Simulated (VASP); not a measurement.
# Al17N16 (a cell with a defect) in VASP: settings compared, part 2 of 2

VASP 6.6.1. The steps go on from the part before.

**3. Single point, PBE, collinear spin**

INCAR reads:

```
SYSTEM = Al17N16
PREC = Accurate
ENCUT = 520
EDIFF = 1E-6
ISMEAR = -1
SIGMA = 0.01
LREAL = Auto
LASPH = .TRUE.
NELM = 200
ALGO = Normal
ISIF = 2
LWAVE = .FALSE.
LCHARG = .FALSE.
ISPIN = 2
MAGMOM = 0.02 0 0 0 0 0 0 0 0 0.01 0 0 0 0 0 0 0.08 0.09 0.05 0 0 0 0.06 0.01 0 0.01 0 0 0.02 0.03 0 0.01 0
LORBIT = 11
NUPDOWN = 1.0
GGA = PE
NBANDS = 92
GGA_COMPAT = .FALSE.
```

KPOINTS reads:

```
regular mesh
0
G
  1 1 1
  0 0 0
```

POSCAR reads:

```
Al17N16
1.0
    6.2595139100      0.0000000600      0.0000000000
   -3.1297570100      5.4208980300      0.0000000000
    0.0000000000      0.0000000000     10.0348065900
Al N
17 16
Direct
    0.3426024098      0.1718368385      0.2297991475
    0.1693293576      0.3395904110      0.4936497735
    0.3373581472      0.1735157117      0.7525415594
    0.1662814295      0.3335076550      0.9975893317
    0.3364720252      0.6738658354      0.2374592852
    0.2132263299      0.8417420807      0.5306132163
    0.3258655514      0.6526800469      0.7579588039
    0.1826559324      0.8410353716      0.9815402929
    0.8282937313      0.1718466101      0.2297874881
    0.6588246904      0.3186210017      0.5041420534
    0.8352085990      0.1735153373      0.7525471400
    0.6670403391      0.3350324891      0.9913980813
    0.8441070948      0.6891238184      0.1736981161
    0.6275583311      0.8417490861      0.5306256730
    0.8346875688      0.6703234279      0.7203387465
    0.6574407185      0.8410305701      0.9815362072
   -0.0460762540     -0.0911751143      0.3779375283
    0.3071659238      0.1461667379      0.4298742543
    0.1666101375      0.3341612368      0.1877522983
    0.3383482041      0.1793807916      0.9382446902
    0.1642311270      0.3294166354      0.6826211286
    0.3288147675      0.6585615447      0.4359266879
    0.1980626825      0.8499196928      0.1683492337
    0.3251811661      0.6513029688      0.9385184374
    0.1783533357      0.8367624634      0.7196866163
    0.8380651439      0.1461645184      0.4298674779
    0.6717464668      0.3444469808      0.1845942902
    0.8400831247      0.1793813394      0.9382506694
    0.6634387019      0.3278253807      0.6966209998
    0.8453628024      0.6916997753      0.5243376594
    0.6509403116      0.8499145225      0.1683519244
    0.8377317761      0.6763971448      0.9705751588
    0.6574621327      0.8367641183      0.7196986743
```

Potentials or basis: VASP PAW PBE potentials, release 64 (Al, N).

Started as:

```bash
cat potpaw_PBE.64/Al/POTCAR potpaw_PBE.64/N/POTCAR > POTCAR
mpirun -np 1 vasp_gam > vasp.out
```

OUTCAR:

```text
SYSTEM = Al17N16
   PREC = Accurate
   ENCUT = 520
   EDIFF = 1E-6
   ISMEAR = -1
   LREAL = Auto
   LASPH = .TRUE.
   NELM = 200
   ISIF = 2
   ISPIN = 2
   LORBIT = 11
   NUPDOWN = 1.0
   GGA = PE

 ion  position               nearest neighbor table
   1  0.343  0.172  0.230-  27 1.84  23 1.85  19 1.88  18 2.02  17 2.61   4 2.96  12 2.97   9 3.04
                             8 3.07   5 3.10  13 3.12   5 3.16   9 3.22   2 3.23  13 3.24  10 3.24
   2  0.169  0.340  0.494-  22 1.82  21 1.90  18 1.91  26 1.91  17 2.61  14 3.04   6 3.04  10 3.13
                            10 3.13   5 3.15   7 3.15   3 3.17  11 3.17   1 3.23   9 3.23   6 3.28
   3  0.337  0.174  0.753-  29 1.86  25 1.86  20 1.86  21 1.92   6 2.87   8 2.92  12 2.99   7 3.04
                            10 3.04   4 3.04  11 3.12  15 3.13  11 3.14  15 3.16   2 3.17   7 3.23
   4  0.166  0.334  0.998-  24 1.82  20 1.87  28 1.87  19 1.91   7 2.96   9 2.96   1 2.96   5 3.03
                            11 3.04   3 3.04  12 3.13  12 3.13   8 3.13  16 3.13  16 3.14   8 3.14
   5  0.336  0.674  0.237-  23 1.84  31 1.84  19 1.91  22 1.99   4 3.03   9 3.10   1 3.10  16 3.10
                             8 3.10   2 3.15   1 3.16   9 3.16  13 3.20  13 3.20   6 3.34  14 3.34
   6  0.213  0.842  0.531-  22 1.89  25 1.91  18 1.97  30 2.01  17 2.42  14 2.59  15 2.80   7 2.82
                             3 2.87  10 2.90   2 3.04   2 3.28   5 3.34
[... 504 lines left out ...]

  FREE ENERGIE OF THE ION-ELECTRON SYSTEM (eV)
  ---------------------------------------------------
  free  energy   TOTEN  =      -224.8070105359 eV

  energy  without entropy=     -224.8070105359  energy(sigma->0) =     -224.80701054

 total charge

# of ion       s       p       d       tot
------------------------------------------
    1        0.342   0.449   0.000   0.791
    2        0.354   0.462   0.000   0.816
    3        0.348   0.462   0.000   0.810
    4        0.353   0.471   0.000   0.824
    5        0.341   0.437   0.000   0.778
    6        0.354   0.447   0.000   0.801
[... 25 lines left out ...]
   32        1.207   2.670   0.000   3.877
   33        1.221   2.701   0.000   3.922
--------------------------------------------------
tot         25.491  50.463   0.000  75.954

 magnetization (x)

# of ion       s       p       d       tot
------------------------------------------
    1        0.001   0.000   0.000   0.001
    2        0.008   0.010   0.000   0.018
    3       -0.001  -0.001   0.000  -0.001
    4        0.001   0.004   0.000   0.005
    5        0.001  -0.000   0.000   0.001
    6        0.008   0.034   0.000   0.042
[... 25 lines left out ...]
   32        0.008   0.018   0.000   0.025
   33        0.007   0.009   0.000   0.017
--------------------------------------------------
tot          0.117   0.237   0.000   0.354
```

OSZICAR:

```text
N       E                     dE             d eps       ncg     rms          rms(c)
DAV:   1     0.918691842123E+03    0.91869E+03   -0.69687E+04   368   0.136E+03
DAV:   2    -0.172392858419E+03   -0.10911E+04   -0.10189E+04   480   0.305E+02
DAV:   3    -0.265700693669E+03   -0.93308E+02   -0.92285E+02   448   0.930E+01
DAV:   4    -0.267410098364E+03   -0.17094E+01   -0.17049E+01   440   0.140E+01
DAV:   5    -0.267437440226E+03   -0.27342E-01   -0.27329E-01   456   0.178E+00    0.360E+01
DAV:   6    -0.225069229025E+03    0.42368E+02   -0.16333E+02   448   0.354E+01    0.126E+01
DAV:   7    -0.224970499035E+03    0.98730E-01   -0.79100E+00   416   0.820E+00    0.875E+00
DAV:   8    -0.224825085274E+03    0.14541E+00   -0.96828E-01   420   0.354E+00    0.205E+00
DAV:   9    -0.224802708485E+03    0.22377E-01   -0.19195E-01   432   0.147E+00    0.965E-01
DAV:  10    -0.224803748454E+03   -0.10400E-02   -0.33794E-02   408   0.573E-01    0.530E-01
DAV:  11    -0.224805831626E+03   -0.20832E-02   -0.49856E-03   456   0.251E-01    0.238E-01
DAV:  12    -0.224806778110E+03   -0.94648E-03   -0.12611E-03   424   0.155E-01    0.960E-02
DAV:  13    -0.224806977428E+03   -0.19932E-03   -0.49110E-04   448   0.823E-02    0.414E-02
DAV:  14    -0.224806999514E+03   -0.22087E-04   -0.57990E-05   432   0.303E-02    0.188E-02
DAV:  15    -0.224807008446E+03   -0.89315E-05   -0.25921E-05   432   0.173E-02    0.100E-02
DAV:  16    -0.224807010161E+03   -0.17157E-05   -0.41741E-06   392   0.854E-03    0.456E-03
DAV:  17    -0.224807010536E+03   -0.37439E-06   -0.18473E-06   288   0.478E-03
   1 F= -.22480701E+03 E0= -.22480701E+03  d E =-.707386E-12  mag=     1.0000
```

stdout:

```text
POSCAR found type information on POSCAR AlN
 POSCAR found :  2 types and      33 ions
 scaLAPACK will be used
 LDA part: xc-table for (Slater+PW92), standard interpolation
 POSCAR, INCAR and KPOINTS ok, starting setup
 FFT: planning ... GRIDC
 FFT: planning ... GRID_SOFT
 FFT: planning ... GRID
 WAVECAR not read
 entering main loop
```

It took 4.6 min on 1 thread of Intel Xeon (Emerald Rapids), shared host; peak memory 0.55 GiB.

Results:

```
Free energy                                           : -224.8070 eV
Pressure                                              : 12.9 GPa
Largest force                                         : 0.020 eV/Å
Net moment                                            : 1.00 μB per cell
Site moments                                          : Al +0.00, +0.02, -0.00, +0.01, +0.04, +0.03 (each value once); N +0.02, +0.00, -0.00, +0.04, +0.01, +0.03 (each value once) μB
Valence electrons inside the program's atomic spheres : Al 0.79, 0.82, 0.81, 0.78, 0.80, 0.85, 0.68, 0.91 (each value once); N 3.83, 3.88, 3.92, 3.87, 3.86, 3.91, 3.96, 3.90 (each value once)
```

Forces in eV/Å, atoms in the order of the input:
```
Al  -0.003 -0.006  0.005
Al  -0.001 -0.009 -0.010
Al   0.004 -0.002 -0.002
Al   0.001  0.002  0.003
Al   0.001  0.009 -0.002
Al  -0.003  0.010 -0.005
Al   0.001  0.006 -0.008
Al  -0.001 -0.001  0.001
Al   0.002 -0.005  0.006
Al   0.002  0.001  0.001
Al  -0.005 -0.001 -0.003
Al  -0.001 -0.004 -0.001
Al   0.000  0.009  0.005
Al   0.005  0.011 -0.006
Al  -0.001  0.003 -0.005
Al   0.004  0.000  0.002
Al  -0.001 -0.008 -0.001
N    0.001  0.005 -0.002
N    0.000  0.001 -0.001
N   -0.002 -0.001  0.001
N    0.000  0.001  0.003
N   -0.001 -0.013 -0.011
N    0.018 -0.001  0.000
N    0.000 -0.005 -0.002
N   -0.003  0.000  0.001
N   -0.001  0.005 -0.002
N    0.000  0.001 -0.003
N    0.001 -0.001  0.001
N    0.000 -0.003  0.017
N    0.000 -0.002  0.020
N   -0.018 -0.001  0.001
N    0.000 -0.001 -0.005
N    0.003  0.000  0.001
```

Caveat: the k points lie up to 1.16 Å⁻¹ apart, too coarse for converged energies, forces and pressures; the total moment is fixed, so each spin has its own Fermi level and the state may be an excited one.

**4. Single point, PBE0, collinear spin**

POSCAR reads:

```
Al17N16
1.0
    6.2595139100      0.0000000600      0.0000000000
   -3.1297570100      5.4208980300      0.0000000000
    0.0000000000      0.0000000000     10.0348065900
Al N
17 16
Direct
    0.3723825200      0.1598513700      0.2866910400
    0.1651810700      0.3313168800      0.4763963700
    0.3424544400      0.1605975500      0.7374915100
    0.1557439400      0.3124400400      0.9297036700
    0.3410424400      0.6828995400      0.2601312100
    0.1646441400      0.8281052300      0.5085297500
    0.3328096000      0.6665926400      0.7473884900
    0.1716649200      0.8299361200      0.9857701500
    0.7864999900      0.1598514200      0.2866898200
    0.6739954100      0.3489540100      0.5139766200
    0.8171942900      0.1606095300      0.7375028000
    0.6634764100      0.3278638600      0.9933966000
    0.8305924200      0.6621574900      0.2496267700
    0.6625251600      0.8281088800      0.5085527200
    0.8336096100      0.6681601800      0.7535984000
    0.6572707100      0.8298974500      0.9857740900
    0.0461628100      0.0932565700      0.1340383400
    0.3423921400      0.1648533900      0.4757920900
    0.1544240900      0.3097817900      0.2805766700
    0.3491143000      0.1517752500      0.9242839200
    0.1621125000      0.3251836300      0.7266599100
    0.3364642900      0.6738573400      0.4526385300
    0.1618392700      0.8555303900      0.1858423600
    0.3281162400      0.6572312500      0.9405665000
    0.1597410900      0.8221831800      0.6942262600
    0.8215093700      0.1648532900      0.4757942600
    0.6710882600      0.3431794700      0.1918678000
    0.8017268300      0.1517351500      0.9242947600
    0.6747007300      0.3503906900      0.6945164800
    0.8356278300      0.6722060200      0.4385872100
    0.6927820000      0.8555974300      0.1858123800
    0.8333513700      0.6676356100      0.9437512400
    0.6614944900      0.8222078400      0.6942479100
```

INCAR.step1 reads:

```
SYSTEM = Al17N16
PREC = Accurate
ENCUT = 520
EDIFF = 1E-5
ISMEAR = -1
SIGMA = 0.01
LREAL = Auto
LASPH = .True.
NELM = 200
ALGO = Normal
ISIF = 2
LWAVE = .True.
ISPIN = 2
MAGMOM = 0.03 0.01 0 0 0.01 0 0 0 0.03 0 0 0 0.01 0 0 0 0 0.02 0.01 0 0.03 0.02 0.03 0 0 0.02 0.05 0 0 0 0.03 0.02 0
LORBIT = 11
NUPDOWN = 1.0
NBANDS = 92
GGA = PE
GGA_COMPAT = .False.
```

INCAR.step2 reads:

```
SYSTEM = Al17N16
PREC = Accurate
ENCUT = 520
EDIFF = 1E-6
ISMEAR = -1
SIGMA = 0.01
LREAL = Auto
LASPH = .True.
NELM = 200
ALGO = Normal
ISIF = 2
LWAVE = .False.
LCHARG = .True.
ISPIN = 2
MAGMOM = 0.03 0.01 0 0 0.01 0 0 0 0.03 0 0 0 0.01 0 0 0 0 0.02 0.01 0 0.03 0.02 0.03 0 0 0.02 0.05 0 0 0 0.03 0.02 0
LORBIT = 11
NUPDOWN = 1.0
GGA = PE
LHFCALC = .True.
AEXX = 0.25
PRECFOCK = Fast
LELF = .True.
LVHAR = .True.
NBANDS = 92
ISTART = 1
GGA_COMPAT = .False.
```

KPOINTS reads:

```
regular mesh
0
Gamma
  1 1 1
  0 0 0
```

Started as:

```bash
cat potpaw_PBE.64/Al/POTCAR potpaw_PBE.64/N/POTCAR > POTCAR
cp INCAR.step1 INCAR
mpirun -np 1 vasp_gam > vasp.out
cp INCAR.step2 INCAR
mpirun -np 1 vasp_gam > vasp.out
```

Wall time 8.2 min (1 thread of Oxide Virtual Turin-like, shared host); peak memory 0.55 GiB.

The run converged. Its results:

| Quantity | Value |
| --- | --- |
| Free energy | -283.0724 eV |
| Pressure | 7.4 GPa |
| Largest force | 0.226 eV/Å |
| Net moment | 1.00 μB per cell |
| Site moments | Al +0.05, +0.03, -0.00, +0.01, +0.02, +0.00 (each value once); N +0.02, +0.01, -0.00, +0.03, +0.00, +0.04 (each value once) μB |
| Valence electrons inside the program's atomic spheres | Al 0.87, 0.85, 0.88, 0.74, 0.92, 0.84, 0.89, 1.01 (each value once); N 3.93, 3.87, 3.92, 3.89, 3.84, 3.91, 3.97, 3.88 (each value once) |

Forces in eV/Å, atoms in the order of the input:
```
Al  -0.023 -0.012 -0.033
Al   0.000 -0.050 -0.204
Al  -0.029  0.035  0.198
Al   0.002 -0.094  0.096
Al  -0.004  0.021  0.083
Al   0.049  0.058  0.084
Al   0.001 -0.065  0.128
Al   0.029  0.058 -0.052
Al   0.023 -0.009 -0.033
Al   0.001 -0.099  0.136
Al   0.030  0.035  0.198
Al  -0.001 -0.100 -0.114
Al   0.003 -0.007 -0.069
Al  -0.049  0.058  0.083
Al  -0.003 -0.032  0.071
Al  -0.027  0.059 -0.053
Al  -0.001  0.091  0.207
N    0.002  0.030 -0.129
N    0.000 -0.043  0.047
N    0.134 -0.034 -0.149
N    0.000  0.038 -0.030
N    0.001 -0.025 -0.018
N   -0.109 -0.039  0.073
N    0.001  0.086 -0.108
N    0.021  0.002 -0.089
N   -0.002  0.030 -0.130
N    0.001  0.093  0.181
N   -0.136 -0.031 -0.149
N    0.002  0.006 -0.169
N   -0.001 -0.034  0.016
N    0.111 -0.044  0.076
N   -0.002  0.019 -0.056
N   -0.020  0.000 -0.090
```

Stress tensor (GPa, compression positive):
```
11.21  0.01  0.00
 0.01  5.13  0.62
 0.00  0.62  5.82
```

Caveat: the k points lie up to 1.16 Å⁻¹ apart, too coarse for converged energies, forces and pressures; the PAW data sets were made with another functional, which shifts forces and pressure a little; the total moment is fixed, so each spin has its own Fermi level and the state may be an excited one.
